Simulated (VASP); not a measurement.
# BeH2 (Imm2) in VASP: relaxation of cell and atoms with PBE

Aim: the relaxation of cell and atoms of BeH2 with PBE.

Everything below comes from runs of VASP 6.6.1. Logs are shortened: lines on timing, memory, paths and dates and some standing lists are left out, and cuts for length are marked.

## (1) The cell of the first run

The structure is orthorhombic, space group Imm2 (No. 44). Conventional cell: a = 2.643 Å, b = 3.613 Å, c = 5.480 Å, α = 90.00°, β = 90.00°, γ = 90.00°. Within 2.3 Å of Be (site symmetry mm2) lie 6 H at 1.73 to 2.26 Å. H (site symmetry mm2) has 4 Be at 1.73 to 2.42 Å and 4 H at 1.86 to 2.31 Å within 2.5 Å. Within 2.5 Å of H (site symmetry mm2) lie 4 H at 1.86 to 2.31 Å and 5 Be at 2.26 to 2.43 Å.

The cell was built from a structure type or drawn by symmetry, and may not be a known phase.

## (2) Relaxation of cell and atoms, PBE

INCAR

```
ALGO     = Normal         # electronic algorithm
EDIFF    = 1E-7           # SCF threshold, eV
EDIFFG   = -0.08          # ionic threshold
ENCUT    = 600            # plane-wave cutoff, eV
GGA      = PE             # functional
GGA_COMPAT= F            
IBRION   = 2              # ionic algorithm
ISIF     = 3              # what is computed and relaxed
ISMEAR   = 0              # smearing method
LASPH    = T              # aspherical terms in the spheres
LCHARG   = F              # write CHGCAR
LREAL    = F              # projectors in reciprocal space
LWAVE    = F              # write WAVECAR
NELM     = 120            # most SCF steps
NELMIN   = 4            
NSW      = 36             # ionic steps
PREC     = Accurate       # precision mode
SIGMA    = 0.15           # smearing width, eV
```

KPOINTS

```
k-points
0
Gamma
  6 6 6
```

POSCAR

```
BeH2
1.0
   -1.3213977200      1.8065008300      2.7401518200
    1.3213977200     -1.8065008300      2.7401518200
    1.3213977200      1.8065008300     -2.7401518200
Be H
1 2
Direct
    0.4645061500      0.4645061500      0.0000000000
    0.2596366400      0.7596366400      0.5000000000
    0.0214608000      0.0214608000      0.0000000000
```

Potentials or basis: VASP PAW PBE potentials, release 64 (Be, H).

Launch:

```
> cat potpaw_PBE.64/Be/POTCAR potpaw_PBE.64/H/POTCAR > POTCAR
> mpirun -np 1 vasp_std > vasp.out
```

OUTCAR:

```text
EDIFF = 1E-7
   EDIFFG = -0.08
   ENCUT = 600
   GGA = PE
   IBRION = 2
   ISIF = 3
   ISMEAR = 0
   LASPH = T
   LREAL = F
   NELM = 120
   NELMIN = 4
   NSW = 36
   PREC = Accurate

 ion  position               nearest neighbor table
   1  0.465  0.465  0.000-
   2  0.260  0.760  0.500-
   3  0.021  0.021  0.000-

  LATTYP: Found a body centered orthorhombic cell.
 ALAT       =     2.6427954400
 B/A-ratio  =     1.3671136272
 C/A-ratio  =     2.0736768185

  Lattice vectors:

 A1 = (  -1.3213977200,   1.8065008300,   2.7401518200)
 A2 = (   1.3213977200,  -1.8065008300,   2.7401518200)
 A3 = (   1.3213977200,   1.8065008300,  -2.7401518200)

Analysis of symmetry for initial positions (statically):
=====================================================================
 Subroutine PRICEL returns:
 Original cell was already a primitive cell.

 Routine SETGRP: Setting up the symmetry group for a
 body centered orthorhombic supercell.

 Subroutine GETGRP returns: Found  4 space group operations
 (whereof  4 operations were pure point group operations)
 out of a pool of  8 trial point group operations.

The static configuration has the point symmetry C_2v.

Analysis of symmetry for dynamics (positions and initial velocities):
=====================================================================
 Subroutine PRICEL returns:
 Original cell was already a primitive cell.

 Routine SETGRP: Setting up the symmetry group for a
 body centered orthorhombic supercell.

 Subroutine GETGRP returns: Found  4 space group operations
 (whereof  4 operations were pure point group operations)
 out of a pool of  8 trial point group operations.

The dynamic configuration has the point symmetry C_2v.

 Subroutine INISYM returns: Found  4 space group operations
 (whereof  4 operations are pure point group operations),
 and found     1 'primitive' translations

----------------------------------------------------------------------------------------

                                     Primitive cell

  volume of cell :      26.1641

  direct lattice vectors                    reciprocal lattice vectors
    -1.321397720  1.806500830  2.740151820     0.000000000  0.276778173  0.182471641
     1.321397720 -1.806500830  2.740151820     0.378387213  0.000000000  0.182471641
     1.321397720  1.806500830 -2.740151820     0.378387213  0.276778173  0.000000000

  length of vectors
     3.538074219  3.538074219  3.538074219     0.331514792  0.420086637  0.468810239

  position of ions in fractional coordinates (direct lattice)
     0.464506150  0.464506150  0.000000000
     0.259636640  0.759636640  0.500000000
     0.021460800  0.021460800  0.000000000

  ion indices of the primitive-cell ions
   primitive index   ion index
                 1           1
                 2           2
                 3           3

----------------------------------------------------------------------------------------

 KPOINTS: k-points

Automatic generation of k-mesh.
 Grid dimensions read from file:
 generate k-points for:    6    6    6

 Generating k-lattice:

  Cartesian coordinates                     Fractional coordinates (reciprocal lattice)
     0.000000000  0.046129696  0.030411940     0.166666667  0.000000000 -0.000000000
     0.063064535  0.000000000  0.030411940     0.000000000  0.166666667 -0.000000000
     0.063064535  0.046129696  0.000000000    -0.000000000  0.000000000  0.166666667

  Length of vectors
     0.055252465  0.070014439  0.078135040

  Shift w.r.t. Gamma in fractional coordinates (k-lattice)
     0.000000000  0.000000000  0.000000000

 Subroutine IBZKPT returns following result:
 ===========================================

 Found     46 irreducible k-points:

 Following reciprocal coordinates:
            Coordinates               Weight
  0.000000  0.000000  0.000000      1.000000
  0.166667  0.000000  0.000000      4.000000
  0.333333  0.000000  0.000000      4.000000
  0.500000  0.000000  0.000000      2.000000
  0.000000  0.166667 -0.000000      4.000000
  0.166667  0.166667 -0.000000      8.000000
[... 16 lines left out ...]
 -0.166667  0.166667  0.166667      2.000000
  0.166667  0.333333  0.166667      4.000000
 [... further k-points ...]
   k-points           NKPTS =     46   k-points in BZ     NKDIM =     46   number of bands    NBANDS=      6
   number of dos      NEDOS =    301   number of ions     NIONS =      3
   total plane-waves  NPLWV =  21952
   dimension x,y,z NGX =    28 NGY =   28 NGZ =   28
   dimension x,y,z NGXF=    56 NGYF=   56 NGZF=   56
   ions per type =               1   2
   NGX,Y,Z   is equivalent  to a cutoff of  13.16, 13.16, 13.16 a.u.
   NGXF,Y,Z  is equivalent  to a cutoff of  26.31, 26.31, 26.31 a.u.
 SYSTEM =  unknown system
   PREC   = accura    normal or accurate (medium, high low for compatibility)
   ISTART =      0    job   : 0-new  1-cont  2-samecut
   ICHARG =      2    charge: 1-file 2-atom 10-const
   ISPIN  =      1    spin polarized calculation?
   LNONCOLLINEAR =      F non collinear calculations
   LSORBIT =      F    spin-orbit coupling
   LASPH  =      T    aspherical Exc in radial PAW
   ENCUT  =  600.0 eV  44.10 Ry    6.64 a.u.   7.07  7.07  7.07*2*pi/ulx,y,z
   NELM   =    120;   NELMIN=  4; NELMDL= -5     # of ELM steps
   EDIFF  = 0.1E-06   stopping-criterion for ELM
   LREAL  =      F    real-space projection
   EDIFFG = -.8E-01   stopping-criterion for IOM
   NSW    =     36    number of steps for IOM
   IBRION =      2    ionic relax: 0-MD 1-quasi-New 2-CG
   NFREE  =      1    steps in history (QN), initial steepest desc. (CG)
   ISIF   =      3    stress and relaxation
   ISYM   =      2    0-nonsym 1-usesym 2-fastsym
   POTIM  = 0.5000    time-step for ionic-motion
   TEBEG  =    0.0;   TEEND  =   0.0 temperature during run
   PSTRESS=    0.0 pullay stress
   NELECT =       4.0000    total number of electrons
   NUPDOWN=      -1.0000    fix difference up-down
   EMIN   =  10.00;   EMAX   =-10.00  energy-range for DOS
   EFERMI =   0.00;   METHOD = LEGACY
   ISMEAR =     0;   SIGMA  =   0.15  broadening in eV -4-tet -1-fermi 0-gaus
   EFERMI_NEDOS =   21; number of points for ismear=-14 and -15
   IALGO  =     38    algorithm
   IMIX   =      4    mixing-type and parameters
     AMIX     =   0.40;   BMIX     =  1.00
     AMIX_MAG =   1.60;   BMIX_MAG =  1.00
  volume/ion in A,a.u.               =       8.72        58.85
  Fermi-wavevector in a.u.,A,eV,Ry     =   0.875372  1.654213 10.425823  0.766276
  Thomas-Fermi vector in A             =   1.995034
   LORBIT       =      0    0 simple, 1 ext, 2 COOP (PROOUT), +10 PAW based schemes
   GGA     = PE    functional components
   LHFCALC =     F    Hartree Fock is set to
   AEXX    =    0.0000 exact exchange contribution
   IVDW    =     0    specifies the selected vdW correction
   LEPSILON=     F    determine dielectric tensor
   LRPA    =     F    only Hartree local field effects (RPA)
 conjugate gradient relaxation of ions
 non-spin polarized calculation
 Gauss-broadening in eV      SIGMA  =   0.15
  energy-cutoff  :      600.00
  volume of cell :       26.16
 maximum number of plane-waves:       887
   NGX = 15   NGY = 15   NGZ = 15

--------------------------------------- Ionic step        1  -------------------------------------------

 number of electron       4.0000000 magnetization

 Free energy of the ion-electron system (eV)
  ---------------------------------------------------
  ext. energy  EPLUGINS =         0.00000000
  ---------------------------------------------------
  free energy    TOTEN  =        -7.74034773 eV

  energy without entropy =       -7.73695473  energy(sigma->0) =       -7.73865123

------------------------ aborting loop because EDIFF is reached ----------------------------------------

  FORCE on cell =-STRESS in cart. coord.  units (eV):
  Direction    XX          YY          ZZ          XY          YZ          ZX
  --------------------------------------------------------------------------------------
  -------------------------------------------------------------------------------------
  Total       -4.9831525     -2.5323802     -1.6822141      0.0000000      0.0000000      0.0000000
  in kB     -305.1465228   -155.0719141   -103.0114541      0.0000000      0.0000000      0.0000000
  external PRESSURE =    -187.7432970 kB  Pullay stress =       0.0000000 kB
[... 537 lines left out ...]
 k-point    24 :       0.1667    0.3333    0.1667
  band No.  band energies     occupation
      1      -1.7574      2.00000
      2       3.0887      1.79128
      3       4.6908      0.00000
      4       8.7318      0.00000
      5      10.8026      0.00000
      6      13.0825      0.00000

 [... further k-points ...]

[... ionic steps 4 to 18 ...]

--------------------------------------- Ionic step       19  -------------------------------------------

 number of electron       4.0000000 magnetization

------------------------ aborting loop because EDIFF is reached ----------------------------------------

  FORCE on cell =-STRESS in cart. coord.  units (eV):
  Direction    XX          YY          ZZ          XY          YZ          ZX
  --------------------------------------------------------------------------------------
  -------------------------------------------------------------------------------------
  Total        0.0953157     -0.0094715      0.1624334      0.0000000      0.0000000      0.0000000
  in kB        8.0313688     -0.7980734     13.6867540      0.0000000      0.0000000      0.0000000
  external PRESSURE =       6.9733498 kB  Pullay stress =       0.0000000 kB
[... 59 lines left out ...]
  energy  without entropy=       -9.3983895376  energy(sigma->0) =       -9.40125464

--------------------------------------- Ionic step       21  -------------------------------------------

 number of electron       4.0000000 magnetization

 Free energy of the ion-electron system (eV)
  ---------------------------------------------------
  ext. energy  EPLUGINS =         0.00000000
  ---------------------------------------------------
  free energy    TOTEN  =        -9.40591833 eV

  energy without entropy =       -9.40016660  energy(sigma->0) =       -9.40304247

 E-fermi :   2.7929     XC(G=0):  -9.0666

 val. band max:        2.7497681412   @ k =   0.1667   0.3333   0.1667
 cond. band min:       2.8138260637   @ k =   0.3333   0.5000   0.0000
 fundamental gap:      0.0640579225
 Fermi energy:         2.7929176763

 k-point     1 :       0.0000    0.0000    0.0000
  band No.  band energies     occupation
      1      -8.8993      2.00000
      2      -2.4142      2.00000
      3       5.7495      0.00000
      4      12.4060      0.00000
      5      16.5613      0.00000
      6      18.2563      0.00000
[... 237 lines left out ...]
  FREE ENERGIE OF THE ION-ELECTRON SYSTEM (eV)
  ---------------------------------------------------
  free  energy   TOTEN  =        -9.4059183333 eV

  energy  without entropy=       -9.4001665997  energy(sigma->0) =       -9.40304247

 reached required accuracy - stopping structural energy minimisation
```

Wall time 3.6 min (1 thread of Intel Xeon 8259CL, shared host); peak memory 0.16 GiB.

Results:

| Item | Value |
| --- | --- |
| Free energy | -9.4059 eV |
| Relaxed volume | 6.40 Å³/atom |
| Relaxed cell | a = 4.110 Å, b = 4.110 Å, c = 4.110 Å, α = 150.31°, β = 145.93°, γ = 45.80° |
| Space group after relaxing (to 0.1 Å) | Imm2 (No. 44) |
| Energy gained by relaxing | 555.2 meV/atom |
| Ionic steps | 21 |
| Pressure after relaxing | 0.4 GPa |
| Largest force after relaxing | 0.065 eV/Å |
| Band gap on the k mesh | zero (bands 2 and 3 overlap by 0.33 eV) |

Forces on the atoms (eV/Å):
```
Be   0.000  0.000 -0.011
H    0.000  0.000  0.065
H    0.000  0.000 -0.054
```

The path:
| step | energy change (eV) | largest force (eV/Å) | pressure (GPa) | volume (Å³) |
| --- | --- | --- | --- | --- |
| 1 | 0.0000 | 1.0193 | -18.77 | 26.16 |
| 2 | -0.5447 | 0.6647 | -13.49 | 22.46 |
| 3 | -0.7578 | 0.1112 | -4.72 | 19.83 |
| 4 | -0.7679 | 0.3575 | -0.77 | 19.05 |
| 5 | -0.7684 | 0.3065 | -1.57 | 19.19 |
| 6 | -0.8647 | 0.2344 | -0.70 | 18.56 |
| 7 | -1.1044 | 0.0368 | 3.31 | 16.83 |
| 8 | -0.9325 | 0.6711 | 31.85 | 13.05 |
| 9 | -1.1819 | 0.0899 | 9.82 | 15.31 |
| 10 | -1.3078 | 0.5985 | 6.08 | 15.92 |
| 11 | -1.2860 | 1.4439 | -1.10 | 17.41 |
| 12 | -1.3715 | 1.0149 | 2.36 | 16.60 |
| 13 | -1.3790 | 1.1527 | 1.18 | 16.82 |
| 14 | -1.4450 | 1.1717 | -0.29 | 17.31 |
| 15 | -1.4912 | 1.1678 | -1.64 | 17.94 |
| 16 | -1.6082 | 0.6078 | 0.40 | 18.11 |
| 17 | -1.6351 | 0.2367 | 2.44 | 18.22 |
| 18 | -1.6493 | 0.1907 | 1.85 | 18.46 |
| 19 | -1.6635 | 0.0949 | 0.70 | 19.01 |
| 20 | -1.6638 | 0.0844 | 0.56 | 19.08 |
| 21 | -1.6656 | 0.0654 | 0.38 | 19.20 |

Final structure:
```
Be H
1.0
    -1.05300    1.20400    3.78631
     1.05300   -1.20400    3.78631
     1.05300    1.20400   -3.78631
Be H
1 2
Cartesian
  1.0530 1.2040 -0.5475
  1.0530 0.0000 2.1864
  0.0000 0.0000 0.2210
```

Levels at points of the mesh, in eV from the Fermi level:
```
           k point  band 1  band 2  band 3  band 4  band 5  band 6
(0.00, 0.00, 0.00)  -11.69   -5.21    2.96    9.61   13.77   15.46
(0.50, 0.00, 0.00)   -7.50   -5.57   -0.08    2.84   11.39   12.48
(0.00, 0.50, 0.00)   -7.27   -1.11    1.19    3.39   10.55   14.79
(0.50, 0.50, 0.00)   -3.12   -0.78    2.01    5.88    7.14    8.32
(0.50, 0.50, 0.50)  -10.55   -8.12    9.35   10.38   11.33   13.65
```

Caveat: the k points lie up to 0.52 Å⁻¹ apart in the final cell; the volume moved by over 15 % at a fixed basis, so the end points are rough; the relaxation stopped at a loose force limit of 0.08 eV/Å, so its end isn't a converged minimum.
